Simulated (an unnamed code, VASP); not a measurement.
## One calculation of ZnS, two programs

INCAR

```
PREC = Accurate ; ENCUT = 450
EDIFF = 1E-7 ; ISMEAR = 0
SIGMA = 0.02 ; LREAL = F
LASPH = T ; NELM = 120
ALGO = Normal ; ISIF = 2
LWAVE = F ; LCHARG = F
LDIPOL = T ; IDIPOL = 3
DIPOL = 0.5 0.5 0.500 ; GGA = PE
IVDW = 12 ; IBRION = 2
NSW = 60 ; EDIFFG = -0.01
GGA_COMPAT = F ; NELMIN = 4
NELMDL = -8
```

KPOINTS

```
regular mesh
0
Gamma
  6 6 1
```

The input POSCAR:

```
ZnS
1.0
    4.1033397250      0.0000000000      0.0000000000
    0.0000000000      4.1033397250      0.0000000000
    0.0000000000      0.0000000000     30.0000000000
Zn S
2 2
Direct
    0.0000000000      0.0000000000      0.5000000000
    0.5000000000      0.5000000000      0.5000000000
    0.0000000000      0.5000000000      0.5453403914
    0.5000000000      0.0000000000      0.4546596086
```

Input for the unnamed code:

```yaml
crystal:
  lattice:
    - [4.103339725, 0.0, 0.0]
    - [0.0, 4.103339725, 0.0]
    - [0.0, 0.0, 30.0]
  atoms:
    - { symbol: Zn, position: [0.0, 0.0, 0.5] }
    - { symbol: Zn, position: [0.5, 0.5, 0.5] }
    - { symbol: S, position: [0.0, 0.5, 0.5453403914] }
    - { symbol: S, position: [0.5, 0.0, 0.4546596086] }
  periodic: [true, true, false]
basis:
  ecutwfc: 420
kpoints:
  mp_grid: { grid: [6, 6, 1] }
  band_path:
    path:
      - [0, 0, 0]
      - [0.5, 0, 0]
      - [0.5, 0.5, 0]
      - [0, 0.5, 0]
      - [0, 0, 0]
      - [0.5, 0.5, 0]
    npoints: 8
hamiltonian:
  xc: pbe
  dispersion: d3bj
scf:
  occupations: { method: gaussian, width: 0.02 }
output:
  forces: true
  stress: true
  eigenvalues: true
  write_density: true
  write_potential: true
  elf: true
  volumetric_format: npy
relax:
  adjacent_minimum: "off"
  f_tol: 0.01
  max_steps: 40
```

Change from the starting cell: biaxial strain +0.040, atoms relaxed.

Alike in both runs: task relaxation of the atoms; functional PBE; dispersion D3(BJ); k mesh 6 × 6 × 1; occupations gaussian, width 0.02 eV; no spin polarisation.

|  | VASP | unnamed code |
| --- | --- | --- |
| version | VASP 6.6.1 | unnamed code |
| potentials or method | VASP PAW PBE potentials, release 64 (Zn, S), cutoff 450 eV | scalar-relativistic, plane waves, PAW |
| valence electrons in the cell | 36 | 36 |

```csv
,VASP,unnamed code,unnamed code less VASP
"gap on the k mesh at the Fermi level, each at its own relaxed structure (eV)",2.40,2.38,-0.013
```

The unnamed code's warnings: stress scf threshold loose, xc potential rough in thin density.

Cost of the runs:

- unnamed code: 26 s of wall time on 2 threads of an Arm Neoverse V2, started by `dft run input.yaml --threads 2 --pin off --max-ram 5120MiB --backend cpu --events-out ev --progress --plain --runs-dir out`.

Each run was timed once on a host shared with other jobs, which can slow it. The unnamed code's time covers its whole relaxation, of 4 steps. The unnamed code was a development build.
